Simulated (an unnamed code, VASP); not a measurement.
# Hf3TiN4: VASP beside the unnamed code

```xyz
8
Lattice="4.4905 0.0000 0.0000 0.0000 4.4905 0.0000 0.0000 0.0000 4.4905" Properties=species:S:1:pos:R:3 pbc="T T T"
Hf    2.2452    0.0000    0.0000
Hf    0.0000    0.0000    2.2452
Hf    0.0000    2.2452    0.0000
Ti    2.2452    2.2452    2.2452
N     0.0000    2.2452    2.2452
N     2.2452    2.2452    0.0000
N     0.0000    0.0000    0.0000
N     2.2452    0.0000    2.2452
```

Alike in both runs: task single point; functional PBE; k mesh 4 × 4 × 4; occupations gaussian, width 0.1 eV; no spin polarisation.

|  | VASP | unnamed code |
| --- | --- | --- |
| version | VASP 6.6.1 | unnamed code |
| potentials or method | VASP PAW PBE potentials, release 64 (Hf_pv, Ti_sv, N) | scalar-relativistic, plane waves, PAW |
| plane-wave cutoff (eV) | 520 | 420 |
| valence electrons in the cell | 62 | 110 |

The unnamed code gave:

| Item | Value |
| --- | --- |
| gap on the k mesh at the Fermi level (eV) | none |
| pressure (GPa) | -0.3 |

Question: What did VASP give for the same quantities?

Answer: gap on the k mesh at the Fermi level (eV): none; pressure (GPa): -2.1.

A gap of «none» marks a metal or a gap that the smearing closes. VASP's potentials hold 62 valence electrons a cell and the unnamed code's 110, so a difference there can come from the potentials and not from the codes.

Spin-orbit coupling is off throughout.

Run times:

- unnamed code: 2 s of wall time on 4 threads of an Arm Neoverse V1, started by `dft run input.yaml --threads 4 --pin off --max-ram 8192MiB --backend cpu --events-out ev --progress --plain --runs-dir out`.

Each time is that of a single run on a shared host, so it is rough. A time includes anything else that the run computed. The unnamed code was a development build.
